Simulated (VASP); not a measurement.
Runs of VASP 6.6.1 on Sr3Hg. Symmetry: Pm-3m, No. 221, cubic system. The conventional cell has a = 5.513 Å, b = 5.513 Å, c = 5.513 Å, α = 90.00°, β = 90.00°, γ = 90.00°. Sr (site symmetry 4/mmm) has 8 Sr at 3.90 Å and 4 Hg at 3.90 Å within 5.1 Å. Hg (site symmetry m-3m) has 12 Sr at 3.90 Å within 5.1 Å. 

```csv
k mesh,gap on the mesh (eV),pressure (GPa)
5 × 5 × 5,none,-1.2
4 × 4 × 4,none,(a)
2 × 2 × 2,none,-1.2
3 × 3 × 3,none,-1.4
```

Alike in all rows: task single point; level PBEsol; potentials or basis VASP PAW PBE potentials, release 64 (Sr_sv, Hg); no spin polarisation; cell as given; cutoff (eV) 500; smearing methfessel-paxton 0.15 eV.

Problem. Estimate the missing entries.

Solution. (a) -1.3.

Caveats: some runs use coarse meshes; the PAW data sets were made with another functional, which shifts forces and pressure a little; spin-orbit coupling is left out, which moves the levels of the heavy elements.

A k mesh can miss the band edges, and the runs leave out spin-orbit coupling on Hg, Sr.

A gap of «none» marks levels without a gap at the run's occupations.

Run times: 3 timed runs behind this (PBEsol single point; inputs of 4 atoms) needed 9.1 to 18 s of wall time each, on one MPI rank of Intel Xeon 6975P-C (Granite Rapids). Launch command: `mpirun -np 1 vasp_std > vasp.out`. The hosts were shared with other jobs, which can slow a run.
